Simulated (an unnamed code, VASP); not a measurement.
## PbSe in VASP and in the unnamed code

```xyz
2
Lattice="0.0000 3.1296 3.1296 3.1296 0.0000 3.1296 3.1296 3.1296 0.0000" Properties=species:S:1:pos:R:3 pbc="T T T"
Pb    3.1296    3.1296    3.1296
Se    0.0000    0.0000    0.0000
```

Alike in both runs: task single point; functional r2SCAN; k mesh 10 × 10 × 10; occupations gaussian, width 0.05 eV; no spin polarisation.

|  | VASP | unnamed code |
| --- | --- | --- |
| version | VASP 6.6.1 | unnamed code |
| potentials or method | VASP PAW PBE potentials, release 64 (Pb_d, Se) | scalar-relativistic, plane waves, PAW |
| plane-wave cutoff (eV) | 520 | 500 |
| valence electrons in the cell | 20 | 30 |

|  | VASP | unnamed code | unnamed code less VASP |
| --- | --- | --- | --- |
| gap on the k mesh at the Fermi level (eV) | 0.79 | 0.78 | -0.005 |
| least direct gap on the mesh (eV) | 0.79 | 0.78 | -0.005 |
| pressure (GPa) | -1.9 | -1.9 | +0.01 |

VASP's potentials were made for PBE, not for r2SCAN. The functional is the same, so the differences come from potentials, cutoffs and numerics. VASP's potentials hold 20 valence electrons a cell and the unnamed code's 30, so a difference there can come from the potentials and not from the codes.

Spin-orbit coupling is off throughout.

Cost of the runs:

|  | VASP | unnamed code |
| --- | --- | --- |
| wall time | not given | 5.9 s |
| run on | 1 core | 2 threads |
| processor | Intel Xeon 6975P-C (Granite Rapids) | Arm Neoverse V1 |
| launch command | `mpirun -np 1 vasp_std > vasp.out` | `dft run input.yaml --threads 2 --pin off --max-ram 2662MiB --backend cpu --events-out ev --progress --plain --runs-dir out` |

Each run was timed once on a shared host, so it is rough. A run may also have computed things that aren't shown. The unnamed code was a development build. These times show the scale of the cost.
